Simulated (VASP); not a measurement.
# K2TiF6 (P-3m1) in VASP: a series of runs

Runs on K2TiF6. Level: LDA. Tasks: single point.

Everything below comes from runs of VASP 6.6.1. Logs are shortened: lines on timing, memory, paths and dates and some standing lists are left out, and cuts for length are marked.

### Step 1. The cell of the first run

Symmetry: P-3m1, No. 164, trigonal system. Conventional cell: a = 5.440 Å, b = 5.440 Å, c = 4.337 Å, α = 90.00°, β = 90.00°, γ = 120.00°. Within 3.4 Å of K (site symmetry 3m) lie 12 F at 2.61 to 2.78 Å and 3 Ti at 3.38 Å. Within 2.5 Å of Ti (site symmetry -3m) lie 6 F at 1.85 Å. Within 2.8 Å of F (site symmetry m) lie 1 Ti at 1.85 Å and 8 F at 2.56 to 2.77 Å and 4 K at 2.61 to 2.78 Å.

### Step 2. Single point, LDA (12.35 Å³/atom)

The input, INCAR:

```
SYSTEM = K2TiF6
ALGO = Normal
EDIFF = 1E-6
ENCUT = 1350
GGA_COMPAT = .False.
ISIF = 2
ISMEAR = 0
LASPH = .True.
LCHARG = .True.
LELF = .True.
LREAL = .False.
LVHAR = .True.
LWAVE = .False.
NBANDS = 46
NELM = 120
PREC = Accurate
SIGMA = 0.02
```

The input, KPOINTS:

```
k-points
0
Gamma
  6 6 6
  0 0 0
```

The input, POSCAR:

```
K2TiF6
1.0
    5.4398546759      0.0000000000      0.0000000000
   -2.7199273379      4.7110523422      0.0000000000
    0.0000000000      0.0000000000      4.3374802295
K Ti F
2 1 6
Direct
    0.3333333333      0.6666666667      0.7115758867
    0.6666666667      0.3333333333      0.2884241133
    0.0000000000      0.0000000000      0.0000000000
    0.1633313594      0.8366686406      0.2358970733
    0.1633313594      0.3266627188      0.2358970733
    0.6733372812      0.8366686406      0.2358970733
    0.8366686406      0.1633313594      0.7641029267
    0.3266627188      0.1633313594      0.7641029267
    0.8366686406      0.6733372812      0.7641029267
```

Potentials or basis: VASP PAW LDA potentials, release 64 (K_sv, Ti_sv, F_h).

Launch:

```console
> cat potpaw_LDA.64/K_sv/POTCAR potpaw_LDA.64/Ti_sv/POTCAR potpaw_LDA.64/F_h/POTCAR > POTCAR
> mpirun -np 1 vasp_std > vasp.out
```

OUTCAR:

```text
SYSTEM = K2TiF6
   EDIFF = 1E-6
   ENCUT = 1350
   ISIF = 2
   ISMEAR = 0
   LASPH = .True.
   LREAL = .False.
   NELM = 120
   PREC = Accurate

 ion  position               nearest neighbor table
   1  0.333  0.667  0.712-   4 2.61   5 2.61   6 2.61   2 3.64   2 3.64   2 3.64
   2  0.667  0.333  0.288-   7 2.61   9 2.61   8 2.61   1 3.64   1 3.64   1 3.64
   3  0.000  0.000  0.000-   4 1.85   7 1.85   5 1.85   9 1.85   8 1.85   6 1.85
   4  0.163  0.837  0.236-   3 1.85   1 2.61
   5  0.163  0.327  0.236-   3 1.85   1 2.61
   6  0.673  0.837  0.236-   3 1.85   1 2.61
   7  0.837  0.163  0.764-   3 1.85   2 2.61
   8  0.327  0.163  0.764-   3 1.85   2 2.61
   9  0.837  0.673  0.764-   3 1.85   2 2.61

  LATTYP: Found a hexagonal cell.
 ALAT       =     5.4398546759
 C/A-ratio  =     0.7973522250

  Lattice vectors:

 A1 = (   5.4398546759,   0.0000000000,   0.0000000000)
 A2 = (  -2.7199273379,   4.7110523422,   0.0000000000)
 A3 = (   0.0000000000,   0.0000000000,   4.3374802295)

Analysis of symmetry for initial positions (statically):
=====================================================================
 Subroutine PRICEL returns:
 Original cell was already a primitive cell.

 Routine SETGRP: Setting up the symmetry group for a
 hexagonal supercell.

 Subroutine GETGRP returns: Found 12 space group operations
 (whereof 12 operations were pure point group operations)
 out of a pool of 24 trial point group operations.

The static configuration has the point symmetry D_3d.

Analysis of symmetry for dynamics (positions and initial velocities):
=====================================================================
 Subroutine PRICEL returns:
 Original cell was already a primitive cell.

 Routine SETGRP: Setting up the symmetry group for a
 hexagonal supercell.

 Subroutine GETGRP returns: Found 12 space group operations
 (whereof 12 operations were pure point group operations)
 out of a pool of 24 trial point group operations.

The dynamic configuration has the point symmetry D_3d.

 Subroutine INISYM returns: Found 12 space group operations
 (whereof 12 operations are pure point group operations),
 and found     1 'primitive' translations

----------------------------------------------------------------------------------------

                                     Primitive cell

  volume of cell :     111.1585

  direct lattice vectors                    reciprocal lattice vectors
     5.439854676  0.000000000  0.000000000     0.183828440  0.106133399  0.000000000
    -2.719927338  4.711052342  0.000000000     0.000000000  0.212266799  0.000000000
     0.000000000  0.000000000  4.337480229     0.000000000  0.000000000  0.230548601

  length of vectors
     5.439854676  5.439854676  4.337480229     0.212266799  0.212266799  0.230548601

  position of ions in fractional coordinates (direct lattice)
     0.333333333  0.666666667  0.711575887
     0.666666667  0.333333333  0.288424113
     0.000000000  0.000000000  0.000000000
     0.163331359  0.836668641  0.235897073
     0.163331359  0.326662719  0.235897073
     0.673337281  0.836668641  0.235897073
     0.836668641  0.163331359  0.764102927
     0.326662719  0.163331359  0.764102927
     0.836668641  0.673337281  0.764102927

  ion indices of the primitive-cell ions
   primitive index   ion index
                 1           1
                 2           2
                 3           3
                 4           4
                 5           5
                 6           6
                 7           7
                 8           8
                 9           9

----------------------------------------------------------------------------------------

 KPOINTS: k-points

Automatic generation of k-mesh.
 Grid dimensions read from file:
 generate k-points for:    6    6    6

 Generating k-lattice:

  Cartesian coordinates                     Fractional coordinates (reciprocal lattice)
     0.030638073  0.017688900  0.000000000     0.166666667  0.000000000  0.000000000
     0.000000000  0.035377800  0.000000000     0.000000000  0.166666667  0.000000000
     0.000000000  0.000000000  0.038424767     0.000000000  0.000000000  0.166666667

  Length of vectors
     0.035377800  0.035377800  0.038424767

  Shift w.r.t. Gamma in fractional coordinates (k-lattice)
     0.000000000  0.000000000  0.000000000

 Subroutine IBZKPT returns following result:
 ===========================================

 Found     34 irreducible k-points:

 Following reciprocal coordinates:
            Coordinates               Weight
  0.000000  0.000000  0.000000      1.000000
  0.166667 -0.000000  0.000000      6.000000
  0.333333 -0.000000  0.000000      6.000000
  0.500000 -0.000000  0.000000      3.000000
  0.166667  0.166667  0.000000      6.000000
  0.333333  0.166667  0.000000     12.000000
[... 16 lines left out ...]
  0.500000 -0.000000  0.333333      6.000000
  0.166667  0.166667  0.333333     12.000000
 [... further k-points ...]
   k-points           NKPTS =     34   k-points in BZ     NKDIM =     34   number of bands    NBANDS=     46
   number of dos      NEDOS =    301   number of ions     NIONS =      9
   total plane-waves  NPLWV = 264600
   dimension x,y,z NGX =    70 NGY =   70 NGZ =   54
   dimension x,y,z NGXF=   140 NGYF=  140 NGZF=  108
   ions per type =               2   1   6
   NGX,Y,Z   is equivalent  to a cutoff of  21.39, 21.39, 20.70 a.u.
   NGXF,Y,Z  is equivalent  to a cutoff of  42.79, 42.79, 41.39 a.u.
 SYSTEM =  K2TiF6
   PREC   = accura    normal or accurate (medium, high low for compatibility)
   ISTART =      0    job   : 0-new  1-cont  2-samecut
   ICHARG =      2    charge: 1-file 2-atom 10-const
   ISPIN  =      1    spin polarized calculation?
   LNONCOLLINEAR =      F non collinear calculations
   LSORBIT =      F    spin-orbit coupling
   LASPH  =      T    aspherical Exc in radial PAW
   ENCUT  = 1350.0 eV  99.22 Ry    9.96 a.u.  16.30 16.30 12.99*2*pi/ulx,y,z
   NELM   =    120;   NELMIN=  2; NELMDL= -5     # of ELM steps
   EDIFF  = 0.1E-05   stopping-criterion for ELM
   LREAL  =      F    real-space projection
   EDIFFG = 0.1E-04   stopping-criterion for IOM
   NSW    =      0    number of steps for IOM
   IBRION =     -1    ionic relax: 0-MD 1-quasi-New 2-CG
   NFREE  =      0    steps in history (QN), initial steepest desc. (CG)
   ISIF   =      2    stress and relaxation
   ISYM   =      2    0-nonsym 1-usesym 2-fastsym
   POTIM  = 0.5000    time-step for ionic-motion
   TEBEG  =    0.0;   TEEND  =   0.0 temperature during run
   PSTRESS=    0.0 pullay stress
   NELECT =      72.0000    total number of electrons
   NUPDOWN=      -1.0000    fix difference up-down
   EMIN   =  10.00;   EMAX   =-10.00  energy-range for DOS
   EFERMI =   0.00;   METHOD = LEGACY
   ISMEAR =     0;   SIGMA  =   0.02  broadening in eV -4-tet -1-fermi 0-gaus
   EFERMI_NEDOS =   21; number of points for ismear=-14 and -15
   IALGO  =     38    algorithm
   IMIX   =      4    mixing-type and parameters
     AMIX     =   0.40;   BMIX     =  1.00
     AMIX_MAG =   1.60;   BMIX_MAG =  1.00
  volume/ion in A,a.u.               =      12.35        83.35
  Fermi-wavevector in a.u.,A,eV,Ry     =   1.416461  2.676724 27.298225  2.006363
  Thomas-Fermi vector in A             =   2.537793
   LORBIT       =      0    0 simple, 1 ext, 2 COOP (PROOUT), +10 PAW based schemes
   GGA     = CA    functional components
   LHFCALC =     F    Hartree Fock is set to
   AEXX    =    0.0000 exact exchange contribution
   IVDW    =     0    specifies the selected vdW correction
   LEPSILON=     F    determine dielectric tensor
   LRPA    =     F    only Hartree local field effects (RPA)
 non-spin polarized calculation
 Gauss-broadening in eV      SIGMA  =   0.02
  energy-cutoff  :     1350.00
  volume of cell :      111.16
 maximum number of plane-waves:     12590
 NGX is ok and might be reduce to    70

 number of electron      72.0000001 magnetization

 Free energy of the ion-electron system (eV)
  ---------------------------------------------------
  ext. energy  EPLUGINS =         0.00000000
  ---------------------------------------------------
  free energy    TOTEN  =       -54.62157001 eV

  energy without entropy =      -54.62157001  energy(sigma->0) =      -54.62157001

 E-fermi :  -0.9309     XC(G=0): -10.8795

 val. band max:       -1.1734391515   @ k =   0.0000   0.0000   0.0000
 cond. band min:       3.8604388905   @ k =   0.0000   0.0000   0.0000
 fundamental gap:      5.0338780420
 Fermi energy:        -0.9308851882

 k-point     1 :       0.0000    0.0000    0.0000
  band No.  band energies     occupation
      1     -55.5079      2.00000
      2     -32.3413      2.00000
      3     -32.3413      2.00000
      4     -32.2784      2.00000
      5     -25.7799      2.00000
      6     -25.6388      2.00000
[... 38 lines left out ...]
     45      10.7619      0.00000
     46      11.0347      0.00000

 k-point     2 :       0.1667   -0.0000    0.0000
  band No.  band energies     occupation
      1     -55.5079      2.00000
      2     -32.3417      2.00000
      3     -32.3413      2.00000
      4     -32.2783      2.00000
      5     -25.7680      2.00000
      6     -25.6450      2.00000
[... 38 lines left out ...]
     45      10.8627      0.00000
     46      11.0850      0.00000

 k-point     3 :       0.3333   -0.0000    0.0000
  band No.  band energies     occupation
      1     -55.5079      2.00000
      2     -32.3426      2.00000
      3     -32.3415      2.00000
      4     -32.2780      2.00000
      5     -25.7394      2.00000
      6     -25.6623      2.00000
[... 1018 lines left out ...]
     45      11.1926      0.00000
     46      11.2346      0.00000

 k-point    24 :       0.1667    0.1667    0.3333
  band No.  band energies     occupation
      1     -55.5078      2.00000
      2     -32.3409      2.00000
      3     -32.3403      2.00000
      4     -32.2836      2.00000
      5     -25.7144      2.00000
      6     -25.6606      2.00000
[... 38 lines left out ...]
     45      10.7903      0.00000
     46      10.9636      0.00000

 [... further k-points ...]
[... 5 lines left out ...]
  --------------------------------------------------------------------------------------
  -------------------------------------------------------------------------------------
  Total        2.5887846      2.5887846      2.4808771      0.0000000      0.0000000      0.0000000
  in kB       37.3133084     37.3133084     35.7579896      0.0000000      0.0000000      0.0000000
  external PRESSURE =      36.7948688 kB  Pullay stress =       0.0000000 kB

 VOLUME and BASIS-vectors are now :
 -----------------------------------------------------------------------------
  energy-cutoff  :     1350.00
  volume of cell :      111.16
      direct lattice vectors                 reciprocal lattice vectors
     5.439854676  0.000000000  0.000000000     0.183828440  0.106133399  0.000000000
    -2.719927338  4.711052342  0.000000000     0.000000000  0.212266799  0.000000000
     0.000000000  0.000000000  4.337480229     0.000000000  0.000000000  0.230548601

 POSITION                                       TOTAL-FORCE (eV/Angst)
 -----------------------------------------------------------------------------------
     -0.00000      3.14070      3.08645         0.000000      0.000000      0.008111
      2.71993      1.57035      1.25103         0.000000      0.000000     -0.008111
      0.00000      0.00000      0.00000         0.000000      0.000000      0.000000
     -1.38718      3.94159      1.02320         0.078919     -0.045564      0.063467
      0.00000      1.53893      1.02320         0.000000      0.091127      0.063467
      1.38718      3.94159      1.02320        -0.078919     -0.045564      0.063467
      4.10711      0.76946      3.31428        -0.078919      0.045564     -0.063467
      1.33275      0.76946      3.31428         0.078919      0.045564     -0.063467
      2.71993      3.17213      3.31428        -0.000000     -0.091127     -0.063467
 -----------------------------------------------------------------------------------
    total drift:                                0.000000     -0.000000     -0.000000

  FREE ENERGIE OF THE ION-ELECTRON SYSTEM (eV)
  ---------------------------------------------------
  free  energy   TOTEN  =       -54.6215700134 eV

  energy  without entropy=      -54.6215700134  energy(sigma->0) =      -54.62157001
```

It took 23 min on 1 thread of Intel Xeon Platinum 8488C (Sapphire Rapids), shared host; peak memory 0.81 GiB.

Results:

| Property | Result |
| --- | --- |
| Free energy | -54.6216 eV |
| Pressure | 3.7 GPa |
| Largest force | 0.111 eV/Å |
| Band gap on the k mesh | 5.03 eV |

Forces in eV/Å, atoms in the order of the input:
```
K    0.000  0.000  0.008
K    0.000  0.000 -0.008
Ti   0.000  0.000  0.000
F    0.079 -0.046  0.063
F    0.000  0.091  0.063
F   -0.079 -0.046  0.063
F   -0.079  0.046 -0.063
F    0.079  0.046 -0.063
F    0.000 -0.091 -0.063
```

Caveat: the cell stands under pressure.

(Continued in part 2 of 2.)
